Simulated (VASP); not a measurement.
Set up this calculation in VASP 6.6.1, as the native input.

```yaml
Task: single point
Functional: PBE
Dispersion: D3(BJ)
Potentials_or_basis: VASP PAW PBE potentials, release 64 (B, P)
Cutoff: 420 eV
k_mesh: 9 × 9 × 1
Occupations: gaussian, width 0.05 eV
Spin: no spin polarisation
Dipole_correction: yes
Further_INCAR_settings: ALGO = Normal; EDIFF = 1e-06; NBANDS = 16; NELMDL = -8
```

The structure of BP lies in POSCAR:

```
BP
1.0
    3.2059829824      0.0000000000      0.0000000000
   -1.6029914912      2.7764627069      0.0000000000
    0.0000000000      0.0000000000     17.5000000000
B P
2 2
Direct
    0.3333333333      0.6666666667      0.2571428571
    1.0000000000      0.0000000000      0.5302857143
    0.6666666667      0.3333333333      0.2571428571
    1.3333333333     -0.3333333333      0.5302857143
```

This cell differs from its parent crystal: layers slid over each other.

The input as run:

INCAR

```
  PREC = Accurate
  ENCUT = 420
  EDIFF = 1E-6
  ISMEAR = 0
  SIGMA = 0.05
  LREAL = False
  LASPH = True
  NELM = 120
  ALGO = Normal
  ISIF = 2
  LWAVE = False
  LCHARG = False
  LDIPOL = True
  IDIPOL = 3
  DIPOL = 0.5 0.5 0.394
  GGA = PE
  IVDW = 12
  NBANDS = 16
  GGA_COMPAT = False
  NELMDL = -8
```

KPOINTS

```
Automatic mesh
0
Gamma
  9 9 1
```

Potentials or basis: VASP PAW PBE potentials, release 64 (B, P).

Command:

```console
$ cat potpaw_PBE.64/B/POTCAR potpaw_PBE.64/P/POTCAR > POTCAR
$ mpirun -np 1 vasp_std > vasp.out
```

Results of the run:

The largest force is 0.047 eV/Å. The band gap on the k mesh is 0.88 eV and the dispersion energy per atom is -0.148 eV.

Caveat: the cell differs from its parent crystal (layers slid over each other).

Run time: 36 s on 1 thread of Intel Xeon 8481C, with other jobs on the host, peak memory 0.25 GiB.
